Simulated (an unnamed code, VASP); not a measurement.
Two plane-wave programs on Ti2B3

```xyz
5
Lattice="4.2160 0.0000 0.0000 0.0000 4.2160 0.0000 0.0000 0.0000 4.6424" Properties=species:S:1:pos:R:3 pbc="T T T"
Ti    0.0000    2.1080    2.3212
Ti    2.1080    0.0000    2.3212
B     2.1080    2.1080    0.0000
B     2.1080    2.1080    1.5409
B     2.1080    2.1080    3.1015
```

Alike in both runs: task relaxation of cell and atoms; functional PBE; k mesh 10 × 10 × 8; occupations gaussian, width 0.1 eV; no spin polarisation.

|  | VASP | unnamed code |
| --- | --- | --- |
| version | VASP 6.6.1 | unnamed code |
| potentials or method | VASP PAW PBE potentials, release 64 (Ti_sv, B) | scalar-relativistic, plane waves, PAW |
| plane-wave cutoff (eV) | 600 | 420 |
| valence electrons in the cell | 33 | 33 |

```csv
,VASP,unnamed code,unnamed code less VASP
"gap on the k mesh at the Fermi level, each at its own relaxed structure (eV)",none,none,-
relaxed volume (Å³/atom),16.51,16.51,0.000
relaxed length of the cell vector where the two differ most in proportion (Å),4.643,4.643,+0.0003
```

A gap of «none» marks a metal or a gap that the smearing closes.

Run times:

|  | VASP | unnamed code |
| --- | --- | --- |
| wall time | not given | 90 s |
| run on | 1 core | 1 thread |
| processor | Intel Xeon 6975P-C (Granite Rapids) | Intel Xeon at 2.5 GHz (Skylake/Cascade Lake) |
| launch command | `mpirun -np 1 vasp_std > vasp.out` | `dft run input.yaml --threads 1 --pin off --max-ram 2560MiB --backend cpu --events-out ev --progress --plain --runs-dir out` |

Each time is that of a single run on a shared host, so it is rough. The unnamed code's time covers its whole relaxation, of 4 steps. The unnamed code was a development build. These times show the scale of the cost.
